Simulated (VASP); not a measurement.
# WS2 in VASP: a series of runs

The runs below take WS2 through single point, with PBE+D3(BJ).

Program: VASP 6.6.1. These are calculated values, not measurements. Logs are shortened: lines on timing, memory, paths and dates and some standing lists are left out, and cuts for length are marked.

## (1) The cell of the first run

The typed cell holds 6 atoms: a = 3.139 Å, b = 3.139 Å, c = 11.895 Å, α = 90.00°, β = 90.00°, γ = 120.00°.

## (2) Single point, PBE+D3(BJ) (16.92 Å³/atom)

The input, INCAR:

```
SYSTEM = WS2
  PREC = Accurate
  ENCUT = 520
  EDIFF = 1E-6
  ISMEAR = 0
  SIGMA = 0.02
  LREAL = .FALSE.
  LASPH = .TRUE.
  NELM = 80
  ALGO = Normal
  ISIF = 2
  LWAVE = .FALSE.
  LCHARG = .FALSE.
  GGA = PE
  IVDW = 12
  NBANDS = 35
```

The input, KPOINTS:

```
Automatic mesh
0
G
  12 12 4
  0 0 0
```

The input, POSCAR:

```
WS2
1.0
    3.1393354348      0.0000000000      0.0000000000
   -1.5696677174      2.7187442375      0.0000000000
    0.0000000000      0.0000000000     11.8948221899
W S
2 4
Direct
    0.3333333333      0.6666666667      0.7501347135
    0.6666666667      0.3333333333      0.2498652865
    0.3333333333      0.6666666667      0.1173610163
    0.6666666667      0.3333333333      0.6176269025
    0.3333333333      0.6666666667      0.3823730975
    0.6666666667      0.3333333333      0.8826389837
```

Potentials or basis: VASP PAW PBE potentials, release 64 (W_sv, S).

Started as:

```
> cat potpaw_PBE.64/W_sv/POTCAR potpaw_PBE.64/S/POTCAR > POTCAR
> mpirun -np 1 vasp_std > vasp.out
```

OUTCAR:

```text
SYSTEM = WS2
   PREC = Accurate
   ENCUT = 520
   EDIFF = 1E-6
   ISMEAR = 0
   LREAL = .FALSE.
   LASPH = .TRUE.
   NELM = 80
   ISIF = 2
   GGA = PE
   IVDW = 12
 IVDW          = 12

 ion  position               nearest neighbor table
   1  0.333  0.667  0.750-   6 2.40   6 2.40   6 2.40   4 2.40   4 2.40   4 2.40
   2  0.667  0.333  0.250-   3 2.40   3 2.40   3 2.40   5 2.40   5 2.40   5 2.40
   3  0.333  0.667  0.117-   2 2.40   2 2.40   2 2.40
   4  0.667  0.333  0.618-   1 2.40   1 2.40   1 2.40
   5  0.333  0.667  0.382-   2 2.40   2 2.40   2 2.40
   6  0.667  0.333  0.883-   1 2.40   1 2.40   1 2.40

  LATTYP: Found a hexagonal cell.
 ALAT       =     3.1393354348
 C/A-ratio  =     3.7889618478

  Lattice vectors:

 A1 = (   3.1393354348,   0.0000000000,   0.0000000000)
 A2 = (  -1.5696677174,   2.7187442375,   0.0000000000)
 A3 = (   0.0000000000,   0.0000000000,  11.8948221899)

Analysis of symmetry for initial positions (statically):
=====================================================================
 Subroutine PRICEL returns:
 Original cell was already a primitive cell.

 Routine SETGRP: Setting up the symmetry group for a
 hexagonal supercell.

 Subroutine GETGRP returns: Found 12 space group operations
 (whereof 12 operations were pure point group operations)
 out of a pool of 24 trial point group operations.

The static configuration has the point symmetry D_3d.

Analysis of symmetry for dynamics (positions and initial velocities):
=====================================================================
 Subroutine PRICEL returns:
 Original cell was already a primitive cell.

 Routine SETGRP: Setting up the symmetry group for a
 hexagonal supercell.

 Subroutine GETGRP returns: Found 12 space group operations
 (whereof 12 operations were pure point group operations)
 out of a pool of 24 trial point group operations.

The dynamic configuration has the point symmetry D_3d.

 Subroutine INISYM returns: Found 12 space group operations
 (whereof 12 operations are pure point group operations),
 and found     1 'primitive' translations

----------------------------------------------------------------------------------------

                                     Primitive cell

  volume of cell :     101.5229

  direct lattice vectors                    reciprocal lattice vectors
     3.139335435  0.000000000  0.000000000     0.318538755  0.183908436  0.000000000
    -1.569667717  2.718744238  0.000000000     0.000000000  0.367816872  0.000000000
     0.000000000  0.000000000 11.894822190     0.000000000  0.000000000  0.084070193

  length of vectors
     3.139335435  3.139335435 11.894822190     0.367816872  0.367816872  0.084070193

  position of ions in fractional coordinates (direct lattice)
     0.333333333  0.666666667  0.750134714
     0.666666667  0.333333333  0.249865286
     0.333333333  0.666666667  0.117361016
     0.666666667  0.333333333  0.617626902
     0.333333333  0.666666667  0.382373098
     0.666666667  0.333333333  0.882638984

  ion indices of the primitive-cell ions
   primitive index   ion index
                 1           1
                 2           2
                 3           3
                 4           4
                 5           5
                 6           6

----------------------------------------------------------------------------------------

 KPOINTS: Automatic mesh

Automatic generation of k-mesh.
 Grid dimensions read from file:
 generate k-points for:   12   12    4

 Generating k-lattice:

  Cartesian coordinates                     Fractional coordinates (reciprocal lattice)
     0.026544896  0.015325703  0.000000000     0.083333333 -0.000000000  0.000000000
     0.000000000  0.030651406  0.000000000     0.000000000  0.083333333  0.000000000
     0.000000000  0.000000000  0.021017548     0.000000000  0.000000000  0.250000000

  Length of vectors
     0.030651406  0.030651406  0.021017548

  Shift w.r.t. Gamma in fractional coordinates (k-lattice)
     0.000000000  0.000000000  0.000000000

 Subroutine IBZKPT returns following result:
 ===========================================

 Found     69 irreducible k-points:

 Following reciprocal coordinates:
            Coordinates               Weight
  0.000000  0.000000  0.000000      1.000000
  0.083333  0.000000  0.000000      6.000000
  0.166667 -0.000000  0.000000      6.000000
  0.250000 -0.000000  0.000000      6.000000
  0.333333  0.000000  0.000000      6.000000
  0.416667 -0.000000  0.000000      6.000000
[... 16 lines left out ...]
  0.166667 -0.000000  0.250000      6.000000
  0.000000  0.166667  0.250000      6.000000
 [... further k-points ...]
   k-points           NKPTS =     69   k-points in BZ     NKDIM =     69   number of bands    NBANDS=     35
   number of dos      NEDOS =    301   number of ions     NIONS =      6
   total plane-waves  NPLWV =  51840
   dimension x,y,z NGX =    24 NGY =   24 NGZ =   90
   dimension x,y,z NGXF=    48 NGYF=   48 NGZF=  180
   ions per type =               2   4
   NGX,Y,Z   is equivalent  to a cutoff of  12.71, 12.71, 12.58 a.u.
   NGXF,Y,Z  is equivalent  to a cutoff of  25.42, 25.42, 25.16 a.u.
 SYSTEM =  WS2
   PREC   = accura    normal or accurate (medium, high low for compatibility)
   ISTART =      0    job   : 0-new  1-cont  2-samecut
   ICHARG =      2    charge: 1-file 2-atom 10-const
   ISPIN  =      1    spin polarized calculation?
   LNONCOLLINEAR =      F non collinear calculations
   LSORBIT =      F    spin-orbit coupling
   LASPH  =      T    aspherical Exc in radial PAW
   ENCUT  =  520.0 eV  38.22 Ry    6.18 a.u.   5.84  5.84 22.12*2*pi/ulx,y,z
   NELM   =     80;   NELMIN=  2; NELMDL= -5     # of ELM steps
   EDIFF  = 0.1E-05   stopping-criterion for ELM
   LREAL  =      F    real-space projection
   EDIFFG = 0.1E-04   stopping-criterion for IOM
   NSW    =      0    number of steps for IOM
   IBRION =     -1    ionic relax: 0-MD 1-quasi-New 2-CG
   NFREE  =      0    steps in history (QN), initial steepest desc. (CG)
   ISIF   =      2    stress and relaxation
   ISYM   =      2    0-nonsym 1-usesym 2-fastsym
   POTIM  = 0.5000    time-step for ionic-motion
   TEBEG  =    0.0;   TEEND  =   0.0 temperature during run
   PSTRESS=    0.0 pullay stress
   NELECT =      52.0000    total number of electrons
   NUPDOWN=      -1.0000    fix difference up-down
   EMIN   =  10.00;   EMAX   =-10.00  energy-range for DOS
   EFERMI =   0.00;   METHOD = LEGACY
   ISMEAR =     0;   SIGMA  =   0.02  broadening in eV -4-tet -1-fermi 0-gaus
   EFERMI_NEDOS =   21; number of points for ismear=-14 and -15
   IALGO  =     38    algorithm
   IMIX   =      4    mixing-type and parameters
     AMIX     =   0.40;   BMIX     =  1.00
     AMIX_MAG =   1.60;   BMIX_MAG =  1.00
  volume/ion in A,a.u.               =      16.92       114.19
  Fermi-wavevector in a.u.,A,eV,Ry     =   1.309849  2.475256 23.343579  1.715705
  Thomas-Fermi vector in A             =   2.440420
   LORBIT       =      0    0 simple, 1 ext, 2 COOP (PROOUT), +10 PAW based schemes
   GGA     = PE    functional components
   LHFCALC =     F    Hartree Fock is set to
   AEXX    =    0.0000 exact exchange contribution
   IVDW    =    12    specifies the selected vdW correction
   LEPSILON=     F    determine dielectric tensor
   LRPA    =     F    only Hartree local field effects (RPA)
 non-spin polarized calculation
 Gauss-broadening in eV      SIGMA  =   0.02
  energy-cutoff  :      520.00
  volume of cell :      101.52
 maximum number of plane-waves:      2751
   NGX = 11   NGY = 11   NGZ = 45

 number of electron      51.9999993 magnetization

 Free energy of the ion-electron system (eV)
  ---------------------------------------------------
  ext. energy  EPLUGINS =         0.00000000
  ---------------------------------------------------
  free energy    TOTEN  =       -47.08717023 eV

  energy without entropy =      -47.08717023  energy(sigma->0) =      -47.08717023

 E-fermi :   8.3191     XC(G=0): -11.2718

 val. band max:        8.1844023336   @ k =   0.0000   0.0000   0.0000
 cond. band min:       8.9729549762   @ k =   0.1667   0.1667   0.0000
 fundamental gap:      0.7885526426
 Fermi energy:         8.3190561493

 k-point     1 :       0.0000    0.0000    0.0000
  band No.  band energies     occupation
      1     -66.5087      2.00000
      2     -66.5087      2.00000
      3     -30.7793      2.00000
      4     -30.7792      2.00000
      5     -30.5859      2.00000
      6     -30.5859      2.00000
[... 27 lines left out ...]
     34      10.6830      0.00000
     35      12.9762      0.00000

 k-point     2 :       0.0833    0.0000    0.0000
  band No.  band energies     occupation
      1     -66.5073      2.00000
      2     -66.5073      2.00000
      3     -30.7746      2.00000
      4     -30.7745      2.00000
      5     -30.6123      2.00000
      6     -30.6123      2.00000
[... 27 lines left out ...]
     34      10.6728      0.00000
     35      13.5306      0.00000

 k-point     3 :       0.1667   -0.0000    0.0000
  band No.  band energies     occupation
      1     -66.5036      2.00000
      2     -66.5036      2.00000
      3     -30.7615      2.00000
      4     -30.7614      2.00000
      5     -30.6837      2.00000
      6     -30.6837      2.00000
[... 27 lines left out ...]
     34      11.2324      0.00000
     35      14.6239      0.00000

 k-point     4 :       0.2500   -0.0000    0.0000
  band No.  band energies     occupation
      1     -66.4985      2.00000
      2     -66.4985      2.00000
      3     -30.7800      2.00000
      4     -30.7800      2.00000
      5     -30.7436      2.00000
      6     -30.7435      2.00000
[... 27 lines left out ...]
     34      11.8221      0.00000
     35      14.8708      0.00000

 k-point     5 :       0.3333    0.0000    0.0000
  band No.  band energies     occupation
      1     -66.4934      2.00000
      2     -66.4934      2.00000
      3     -30.8747      2.00000
      4     -30.8747      2.00000
      5     -30.7256      2.00000
      6     -30.7256      2.00000
[... 638 lines left out ...]
 k-point    22 :       0.0000    0.0833    0.2500
  band No.  band energies     occupation
      1     -66.5073      2.00000
      2     -66.5073      2.00000
      3     -30.7745      2.00000
      4     -30.7745      2.00000
      5     -30.6123      2.00000
      6     -30.6123      2.00000
[... 27 lines left out ...]
     34      10.6749      0.00000
     35      13.5639      0.00000

 k-point    23 :       0.1667   -0.0000    0.2500
  band No.  band energies     occupation
      1     -66.5036      2.00000
      2     -66.5036      2.00000
      3     -30.7615      2.00000
      4     -30.7614      2.00000
      5     -30.6837      2.00000
      6     -30.6837      2.00000
[... 27 lines left out ...]
     34      11.2127      0.00000
     35      14.6571      0.00000

 k-point    24 :       0.0000    0.1667    0.2500
  band No.  band energies     occupation
      1     -66.5036      2.00000
      2     -66.5036      2.00000
      3     -30.7615      2.00000
      4     -30.7614      2.00000
      5     -30.6837      2.00000
      6     -30.6837      2.00000
[... 27 lines left out ...]
     34      11.2127      0.00000
     35      14.6587      0.00000

 [... further k-points ...]

------------------------ aborting loop because EDIFF is reached ----------------------------------------

 Edisp (eV)   -2.69635

 E8    (eV) :    -1.1337

  FORCE on cell =-STRESS in cart. coord.  units (eV):
  Direction    XX          YY          ZZ          XY          YZ          ZX
  --------------------------------------------------------------------------------------
  -------------------------------------------------------------------------------------
  Total       1.09724     1.09724     1.09768     0.00000     0.00000     0.00000
  in kB      17.31605    17.31605    17.32296     0.00000     0.00000     0.00000
  external pressure =       17.32 kB  Pullay stress =        0.00 kB

 VOLUME and BASIS-vectors are now :
 -----------------------------------------------------------------------------
  energy-cutoff  :      520.00
  volume of cell :      101.52
      direct lattice vectors                 reciprocal lattice vectors
     3.139335435  0.000000000  0.000000000     0.318538755  0.183908436  0.000000000
    -1.569667717  2.718744238  0.000000000     0.000000000  0.367816872  0.000000000
     0.000000000  0.000000000 11.894822190     0.000000000  0.000000000  0.084070193

 POSITION                                       TOTAL-FORCE (eV/Angst)
 -----------------------------------------------------------------------------------
     -0.00000      1.81250      8.92272        -0.000000      0.000000     -0.001902
      1.56967      0.90625      2.97210        -0.000000     -0.000000      0.001902
     -0.00000      1.81250      1.39599         0.000000     -0.000000      0.000232
      1.56967      0.90625      7.34656        -0.000000     -0.000000     -0.003638
     -0.00000      1.81250      4.54826         0.000000      0.000000      0.003638
      1.56967      0.90625     10.49883        -0.000000      0.000000     -0.000232
 -----------------------------------------------------------------------------------
    total drift:                                0.000000     -0.000000      0.000000

  FREE ENERGIE OF THE ION-ELECTRON SYSTEM (eV)
  ---------------------------------------------------
  free  energy   TOTEN  =       -49.7835175734 eV

  energy  without entropy=      -49.7835175734  energy(sigma->0) =      -49.78351757
```

Wall time 86 s (1 thread of Intel Xeon 6975P-C (Granite Rapids), shared host); peak memory 0.35 GiB.

What came out:

| Property | Result |
| --- | --- |
| Free energy | -49.7835 eV |
| Pressure | 1.7 GPa |
| Largest force | 0.004 eV/Å |
| Band gap on the k mesh | 0.79 eV (least direct gap 1.87 eV) |
| Dispersion energy per atom | -0.449 eV |

Forces in eV/Å, atoms in the order of the input:
```
W    0.000  0.000 -0.002
W    0.000  0.000  0.002
S    0.000  0.000  0.000
S    0.000  0.000 -0.004
S    0.000  0.000  0.004
S    0.000  0.000  0.000
```

Levels at points of the mesh, in eV from the valence-band top:
```csv
k point,band 22,band 23,band 24,band 25,band 26,band 27,band 28,band 29,band 30,band 31
"(0.00, 0.00, 0.00)",-2.24,-2.24,-1.42,-1.31,0.00,2.20,2.20,2.22,2.22,2.24
"(0.50, 0.00, 0.00)",-2.87,-2.12,-1.90,-1.79,-1.63,2.28,2.34,2.48,2.90,3.01
"(0.00, 0.00, 0.50)",-2.29,-2.29,-2.29,-0.30,-0.30,2.20,2.20,2.20,2.20,2.38
"(0.50, 0.00, 0.50)",-3.08,-1.96,-1.95,-1.74,-1.74,2.30,2.30,2.73,2.73,3.37
```

Caveat: spin-orbit coupling is left out, which moves the levels of the heavy elements. A k mesh can miss the band edges.

(Part 1 of 3 ends here.)
